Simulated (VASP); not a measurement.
# Ca32HO31 (a cell with a defect) in VASP: further runs, part 2 of 2

VASP 6.6.1. The steps go on from the part before.

### 3 Relaxation of the atoms, PBEsol

Input file INCAR:

```
ALGO = Normal ; EDIFF = 1E-7
EDIFFG = -0.03 ; ENCUT = 520
GGA = PS ; GGA_COMPAT = F
IBRION = 2 ; ISIF = 2
ISMEAR = -1 ; ISYM = -1
KPAR = 1 ; LASPH = T
LCHARG = F ; LREAL = Auto
LWAVE = F ; NELECT = 508.0
NELM = 120 ; NELMIN = 4
NSW = 100 ; PREC = Accurate
SIGMA = 0.05
```

Input file KPOINTS:

```
explicit points
1
Reciprocal
  0.25000000   0.25000000   0.25000000 1
```

Input file POSCAR:

```
Ca32HO31
1.0
    9.5352000000      0.0000000000      0.0000000000
    0.0000000000      9.5352000000      0.0000000000
    0.0000000000      0.0000000000      9.5352000000
O H Ca
31 1 32
Direct
    0.2514660000      0.9994850000      0.9983100000
    0.2479030000      0.0015860000      0.5004000000
    0.2511620000      0.4994420000      0.9991990000
    0.7477010000      0.0012190000      0.9970700000
    0.7484550000      0.9972980000      0.4992050000
    0.7515160000      0.4978670000      0.9968310000
    0.7493690000      0.5014770000      0.4989700000
    0.9982550000      0.2539770000      0.9963890000
    0.0004720000      0.2546340000      0.5009210000
    0.0009680000      0.7467850000      0.0024020000
    0.9982790000      0.7502180000      0.4976370000
    0.5027500000      0.2535420000      0.9986100000
    0.5021370000      0.2517300000      0.5012100000
    0.5021190000      0.7513050000      0.9990850000
    0.4988470000      0.7493040000      0.5047190000
    0.9979770000      0.0053240000      0.2498800000
    0.0024300000      0.0010310000      0.7446250000
    0.0014240000      0.5038480000      0.2522500000
    0.9998970000      0.5033130000      0.7526360000
    0.4981390000      0.0029750000      0.2480930000
    0.5009200000      0.0009460000      0.7504130000
    0.4995840000      0.4986050000      0.2495810000
    0.5020490000      0.4992900000      0.7472420000
    0.2499800000      0.2496580000      0.2533310000
    0.2514890000      0.2540740000      0.7504590000
    0.2476640000      0.7495910000      0.2539500000
    0.2489110000      0.7529210000      0.7481510000
    0.7505980000      0.2482130000      0.2463600000
    0.7478080000      0.2523050000      0.7521060000
    0.7512010000      0.7503110000      0.2474490000
    0.7515070000      0.7507050000      0.7488380000
    0.2484040000      0.5025600000      0.5022140000
    0.9984640000      0.0020930000      0.9989640000
    0.0011470000      0.0018030000      0.4982800000
    0.9982730000      0.4969000000      0.9965180000
    0.0015240000      0.4982310000      0.4983940000
    0.4984040000      0.0031400000      0.0009500000
    0.4974080000      0.9967200000      0.4996890000
    0.5007910000      0.4942460000      0.0009100000
    0.4994870000      0.5007760000      0.5034820000
    0.2491270000      0.2473210000      0.0051290000
    0.2489560000      0.2522920000      0.5018140000
    0.2472810000      0.7479430000      0.0023740000
    0.2500330000      0.7509730000      0.4959600000
    0.7502540000      0.2519570000      0.0004430000
    0.7527660000      0.2502450000      0.5001760000
    0.7525560000      0.7476370000      0.0012300000
    0.7500990000      0.7506900000      0.5009430000
    0.2478480000      0.0007140000      0.2508390000
    0.2454070000      0.9965460000      0.7451310000
    0.2507830000      0.4991690000      0.2484050000
    0.2466080000      0.4998860000      0.7476940000
    0.7488090000      0.0018790000      0.2468300000
    0.7517690000      0.9970500000      0.7499850000
    0.7480290000      0.5005210000      0.2488340000
    0.7462240000      0.4999860000      0.7481410000
    0.0000460000      0.2529220000      0.2471460000
    0.9984920000      0.2514900000      0.7478650000
    0.9986970000      0.7503340000      0.2504420000
    0.9959550000      0.7464300000      0.7477890000
    0.4981190000      0.2519480000      0.2488390000
    0.5016990000      0.2494590000      0.7514650000
    0.4999650000      0.7538670000      0.2499220000
    0.5007860000      0.7477320000      0.7491000000
```

Potentials or basis: VASP PAW PBE potentials, release 64 (O, H, Ca_sv).

Command:

```sh
cat potpaw_PBE.64/O/POTCAR potpaw_PBE.64/H/POTCAR potpaw_PBE.64/Ca_sv/POTCAR > POTCAR
mpirun -np 4 vasp_std > vasp.out
```

Wall time 35 min (4 MPI ranks of Intel Xeon Platinum 8488C (Sapphire Rapids), shared host); peak memory 0.39 GiB.

Results (log left out):

```
Free energy                  : -414.8308 eV
Energy gained by relaxing    : 10.6 meV/atom
Ionic steps                  : 8
Largest force after relaxing : 0.025 eV/Å
```

Forces in eV/Å, atoms in the order of the input:
```
O    0.007  0.012  0.008
O    0.007 -0.003 -0.002
O   -0.004  0.008 -0.006
O   -0.004  0.005  0.014
O    0.002  0.003  0.011
O   -0.003  0.007  0.006
O    0.008  0.004  0.008
O   -0.008  0.001  0.009
O   -0.005 -0.004 -0.002
O   -0.008  0.006  0.003
O    0.012 -0.016  0.005
O    0.001  0.013 -0.006
O   -0.010  0.009 -0.014
O    0.001  0.004 -0.006
O   -0.003  0.001 -0.008
O    0.015 -0.012  0.013
O    0.001  0.000  0.013
O    0.001 -0.006  0.009
O    0.010 -0.002 -0.002
O    0.007 -0.005 -0.002
O    0.007  0.008 -0.006
O   -0.010 -0.004 -0.003
O    0.000 -0.002 -0.008
O   -0.004 -0.006 -0.014
O   -0.001  0.009 -0.010
O   -0.001 -0.003  0.005
O    0.002  0.004 -0.013
O    0.002 -0.009 -0.002
O   -0.003  0.007  0.007
O    0.006 -0.003 -0.002
O    0.001  0.013 -0.001
H    0.006 -0.016 -0.017
Ca   0.007 -0.001  0.005
Ca   0.009 -0.011  0.014
Ca  -0.007  0.003 -0.010
Ca  -0.001 -0.012  0.000
Ca  -0.006  0.008 -0.004
Ca   0.001  0.006 -0.006
Ca  -0.005  0.002 -0.006
Ca  -0.001  0.000  0.001
Ca   0.000  0.003 -0.002
Ca  -0.005 -0.009 -0.012
Ca  -0.002  0.002 -0.012
Ca   0.008 -0.001 -0.004
Ca  -0.007  0.010  0.004
Ca  -0.002  0.002 -0.001
Ca  -0.004 -0.002 -0.001
Ca   0.004 -0.002  0.007
Ca   0.010 -0.011  0.001
Ca   0.006  0.004  0.005
Ca  -0.007  0.003 -0.003
Ca  -0.002 -0.002 -0.002
Ca   0.002 -0.005  0.024
Ca  -0.006  0.006  0.000
Ca  -0.002  0.005  0.005
Ca  -0.006  0.005  0.009
Ca  -0.010 -0.021 -0.003
Ca  -0.012 -0.017  0.013
Ca  -0.005  0.004 -0.009
Ca  -0.013  0.007  0.017
Ca   0.008 -0.005 -0.015
Ca   0.003 -0.006  0.009
Ca   0.011  0.005 -0.005
Ca   0.005  0.003 -0.006
```

The path:
| step | energy change (eV) | largest force (eV/Å) | pressure (GPa) |
| --- | --- | --- | --- |
| 1 | 0.0000 | 1.3546 | 1.85 |
| 2 | -0.5004 | 0.5634 | 1.83 |
| 3 | -0.6053 | 0.2991 | 1.90 |
| 4 | -0.6597 | 0.1235 | 1.91 |
| 5 | -0.6673 | 0.1178 | 1.92 |
| 6 | -0.6755 | 0.0491 | 1.92 |
| 7 | -0.6766 | 0.0573 | 1.92 |
| 8 | -0.6783 | 0.0247 | 1.92 |

Final structure:
```
O H Ca
1.0
     9.53520    0.00000    0.00000
     0.00000    9.53520    0.00000
     0.00000    0.00000    9.53520
O H Ca
31 1 32
Direct
  0.24949 0.00013 0.99951
  0.24938 0.00064 0.49962
  0.24992 0.50012 0.99998
  0.74969 0.00016 0.99901
  0.74945 0.00041 0.49904
  0.74987 0.50009 0.99940
  0.74958 0.50039 0.49935
  0.00034 0.25085 0.99937
  0.00090 0.25195 0.49998
  0.00015 0.74994 0.99943
  0.00137 0.74890 0.49928
  0.49943 0.25034 0.99985
  0.49780 0.25232 0.50000
  0.49928 0.74970 0.99979
  0.49841 0.74930 0.49931
  0.99968 0.00107 0.24943
  0.99991 0.00048 0.74862
  0.00077 0.50136 0.25043
  0.00168 0.50054 0.74742
  0.49895 0.00056 0.24999
  0.49905 0.00000 0.74925
  0.49777 0.50051 0.25193
  0.49865 0.49972 0.74884
  0.25031 0.25181 0.25113
  0.24979 0.25230 0.74789
  0.24953 0.74860 0.25177
  0.24900 0.74919 0.74883
  0.74973 0.25107 0.24984
  0.74982 0.25052 0.74890
  0.74947 0.75019 0.24977
  0.74954 0.74965 0.74900
  0.24947 0.50132 0.50062
  0.99911 0.00043 0.99916
  0.99775 0.00091 0.49898
  0.99828 0.50033 0.99966
  0.99009 0.50083 0.49940
  0.50007 0.00014 0.99960
  0.50110 0.00026 0.49977
  0.50148 0.50022 0.99981
  0.50922 0.50051 0.49986
  0.24973 0.24866 0.99974
  0.24973 0.24117 0.49995
  0.24972 0.75191 0.99987
  0.24945 0.76016 0.49978
  0.74985 0.24973 0.99929
  0.74973 0.24883 0.49936
  0.74979 0.75066 0.99943
  0.74938 0.75213 0.49934
  0.24927 0.00082 0.24801
  0.24951 0.00022 0.75114
  0.24981 0.50048 0.24035
  0.24985 0.50047 0.75946
  0.74947 0.00061 0.24851
  0.74973 0.00016 0.74969
  0.74969 0.50035 0.24781
  0.74978 0.50031 0.75098
  0.00032 0.25151 0.24999
  0.99985 0.25065 0.74929
  0.99955 0.75068 0.24946
  0.99971 0.75040 0.74927
  0.49965 0.25040 0.24989
  0.49979 0.25021 0.74971
  0.49948 0.75050 0.24972
  0.49906 0.74969 0.74934
```

Levels at points of the mesh, in eV from the Fermi level:
```tsv
k point	band 250	band 251	band 252	band 253	band 254	band 255	band 256	band 257	band 258	band 259
(0.25, 0.25, 0.25)	-4.38	-4.36	-4.21	-4.21	-0.01	0.06	0.06	0.53	0.55	0.55
```

Caveat: the cell carries a net charge on a neutralising background, which shifts energy and pressure; the cell is charged against a uniform background, so pressure and absolute levels hang on convention; the PAW data sets were made with another functional, which shifts forces and pressure a little.
